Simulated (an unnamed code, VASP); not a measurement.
# Li: VASP beside the unnamed code

```
Li
1.0
     4.25951   -2.48377    0.21234
     4.25951    2.48377    0.21234
    -3.29928    0.00000    7.42013
Li
8
Direct
  0.62889 0.12025 0.12413
  0.00435 0.49565 0.25038
  0.87975 0.37111 0.87587
  0.50435 0.99565 0.74962
  0.75425 0.24575 0.50000
  0.12893 0.62052 0.62493
  0.37948 0.87107 0.37507
  0.25406 0.74594 0.00000
```

Alike in both runs: functional PBE; k mesh 4 × 4 × 2; occupations gaussian, width 0.1 eV; no spin polarisation.

The unnamed code relaxed the structure, and its values are those at the end. VASP's run is a single point on that final structure, the one shown.

|  | VASP | unnamed code |
| --- | --- | --- |
| version | VASP 6.6.1 | unnamed code |
| potentials or method | VASP PAW PBE potentials, release 64 (Li_sv) | scalar-relativistic, plane waves, PAW |
| plane-wave cutoff (eV) | 520 | 420 |
| valence electrons in the cell | 24 | 24 |

```csv
,VASP,unnamed code,unnamed code less VASP
gap on the k mesh at the Fermi level (eV),none,none,-
rms of the force components (eV/Å),0.004,0.004,-0.0001
```

A gap of «none» marks a metal or a gap that the smearing closes.

The k mesh is coarse, so the values compare programs but aren't converged. Noted on VASP's run: the cutoff is under 1.25 times that of the potentials, so the pressure is a little rough.

Time and hardware:

|  | VASP | unnamed code |
| --- | --- | --- |
| wall time | not given | 66 s |
| run on | 1 core | 1 thread |
| processor | Intel Xeon 6975P-C (Granite Rapids) | Arm Neoverse V2 |
| launch command | `mpirun -np 1 vasp_std > vasp.out` | `dft run input.yaml --threads 1 --pin off --max-ram 2560MiB --backend cpu --events-out ev --progress --plain --runs-dir out` |

Each time is that of a single run on a host shared with other jobs, which can slow it. The unnamed code's time covers its whole relaxation, of 17 steps. The unnamed code was a development build.
